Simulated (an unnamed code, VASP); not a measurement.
**PbS in VASP and in the unnamed code**

```xyz
4
Lattice="2.9547 -2.9689 0.2993 2.9547 2.9689 0.2993 -0.5836 0.0000 6.1472" Properties=species:S:1:pos:R:3 pbc="T T T"
Pb    3.9942    0.0000    5.0594
Pb    1.3315    0.0000    1.6865
S     1.0401    0.0000    4.7603
S     4.2857    0.0000    1.9856
```

Change from the starting cell: uniaxial_z strain +3.7%.

Alike in both runs: task single point; functional r2SCAN; k mesh 6 × 6 × 4; no spin polarisation.

|  | VASP | unnamed code |
| --- | --- | --- |
| version | VASP 6.6.1 | unnamed code |
| potentials or method | VASP PAW PBE potentials, release 64 (Pb_d, S) | plane waves, PAW |
| plane-wave cutoff (eV) | 520 | 500 |
| occupations | gaussian, width 0.01 eV | fixed |
| valence electrons in the cell | 40 | 40 |

The unnamed code gave:

* gap on the k mesh at the Fermi level (eV): 0.70
* pressure (GPa): -0.9
* traceless stress, the component that is largest in VASP (GPa): -2.49

**Question.** Which values does VASP return?

**Answer.** gap on the k mesh at the Fermi level (eV): 0.71; pressure (GPa): -0.9; traceless stress, the component that is largest in VASP (GPa): -2.50.

VASP's potentials were made for PBE, not for r2SCAN.

Spin-orbit coupling is off throughout.

Time and hardware:

|  | VASP | unnamed code |
| --- | --- | --- |
| wall time | not given | 12 s |
| run on | 1 core | 4 threads |
| processor | Intel Xeon Platinum 8488C (Sapphire Rapids) | Arm Neoverse N1 |
| launch command | `mpirun -np 1 vasp_std > vasp.out` | `dft run input.yaml --threads 4 --pin off --max-ram 3686MiB --backend cpu --events-out ev --progress --plain --runs-dir out` |

Each time is that of a single run on a shared host, so it is rough. A time includes anything else that the run computed. The unnamed code was a development build. These times show the scale of the cost.
